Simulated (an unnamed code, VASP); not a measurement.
Si4NiPt3 in VASP and in the unnamed code

```xyz
8
Lattice="4.7847 0.0000 0.0000 0.0000 4.7847 0.0000 0.0000 0.0000 4.9429" Properties=species:S:1:pos:R:3 pbc="T T T"
Si    0.0000    0.0000    0.7243
Si    2.3923    2.3923    0.8422
Si    2.3923    0.0000    4.1266
Si    0.0000    2.3923    4.1266
Ni    0.0000    0.0000    3.3285
Pt    2.3923    2.3923    3.3637
Pt    2.3923    0.0000    1.6299
Pt    0.0000    2.3923    1.6299
```

Alike in both runs: task single point; functional PBE; k mesh 4 × 4 × 4; occupations gaussian, width 0.1 eV; no spin polarisation.

```csv
,VASP,unnamed code
version,VASP 6.6.1,unnamed code
potentials or method,"VASP PAW PBE potentials, release 64 (Si, Ni, Pt)","scalar-relativistic, plane waves, PAW"
plane-wave cutoff (eV),520,420
valence electrons in the cell,56,88
```

The unnamed code gave:

* gap on the k mesh at the Fermi level (eV): none
* pressure (GPa): -0.1
* traceless stress, the component that is largest in VASP (GPa): -0.10
* rms of the force components (eV/Å): 0.033

**Question.** Which values does VASP return?

**Answer.** gap on the k mesh at the Fermi level (eV): none; pressure (GPa): -0.1; traceless stress, the component that is largest in VASP (GPa): -0.04; rms of the force components (eV/Å): 0.034.

Atom by atom the forces differ by 0.005 eV/Å (rms over components). A gap of «none» marks a metal or a gap that the smearing closes. VASP's potentials hold 56 valence electrons a cell and the unnamed code's 88, so a difference there can come from the potentials and not from the codes.

Spin-orbit coupling is off throughout.

Time and hardware:

- unnamed code: 3.1 s of wall time on 4 threads of an Intel Xeon Platinum 8175M (Skylake/Cascade Lake), started by `dft run input.yaml --threads 4 --pin off --max-ram 8192MiB --backend cpu --events-out ev --progress --plain --runs-dir out`.

Each time is that of a single run on a host shared with other jobs, which can slow it. A time includes anything else that the run computed. The unnamed code was a development build.
